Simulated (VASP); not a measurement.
Wanted: the native input for a VASP 6.6.1 run.

```
Task                   : single point
Functional             : PBE
Potentials or basis    : VASP PAW PBE potentials, release 64 (F, Sn_d, Fe)
Cutoff                 : 520 eV
k mesh                 : 4 × 4 × 4, shifted
Occupations            : methfessel-paxton, width 0.0267 eV
Spin                   : no spin polarisation
Hubbard terms          : Fe d U = 2.03 eV
Dipole correction      : no
Further INCAR settings : ALGO = Normal; EDIFF = 1e-06; NBANDS = 42
```

The structure of FeSnF6 (a cell with a defect) lies in POSCAR:

```
FeSnF6
1.0
    5.3291780000      0.0336260000     -0.0002220000
   -2.6354680000      4.5573480000      0.1412480000
   -2.6550790000      1.6528700000      4.8175710000
F Sn Fe
6 1 1
Direct
    0.4033700000      0.9796570000      0.2394670000
    0.0168860000      0.1916750000      0.2505880000
    0.8091340000      0.5883060000      0.2400990000
    0.5808340000      0.0216240000      0.7566900000
    0.1943880000      0.4265390000      0.7553600000
    0.9988220000      0.9995570000      0.9908420000
    0.9821210000      0.8060400000      0.7468270000
    0.5012060000      0.4880320000      0.5059320000
```

These files were run (other wordings do the same):

INCAR

```
SYSTEM = FeSnF6
PREC = Accurate ; ENCUT = 520
EDIFF = 1E-6 ; ISMEAR = 1
SIGMA = 0.0267 ; LREAL = .False.
LASPH = .True. ; NELM = 200
ALGO = Normal ; ISIF = 2
LWAVE = .False. ; LCHARG = .True.
LMAXMIX = 4 ; LDAU = .True.
LDAUTYPE = 2 ; LDAUL = -1 -1 2
LDAUU = 0 0 2.03 ; LDAUJ = 0 0 0
LDAUPRINT = 1 ; GGA = PE
LELF = .True. ; LVHAR = .True.
NBANDS = 42 ; GGA_COMPAT = .False.
```

KPOINTS

```
Automatic mesh
0
Gamma
  4 4 4
  0 0 0.5
```

Potentials or basis: VASP PAW PBE potentials, release 64 (F, Sn_d, Fe).

The run is started by

```sh
$ cat potpaw_PBE.64/F/POTCAR potpaw_PBE.64/Sn_d/POTCAR potpaw_PBE.64/Fe/POTCAR > POTCAR
$ mpirun -np 1 vasp_std > vasp.out
```

Results of the run:

The pressure is -6.6 GPa, the largest force is 3.598 eV/Å and the band gap on the k mesh is zero (bands 32 and 33 overlap by 0.02 eV).

Caveat: the k points lie up to 0.37 Å⁻¹ apart; spin-orbit coupling is left out, which moves the levels of the heavy elements; the run has no spin polarisation; U without spin polarisation on a metal has little footing.

Wall time 3.7 min on 1 thread of Intel(R) Xeon(R) 6975P-C (Granite Rapids) (shared host), peak memory 0.34 GiB.
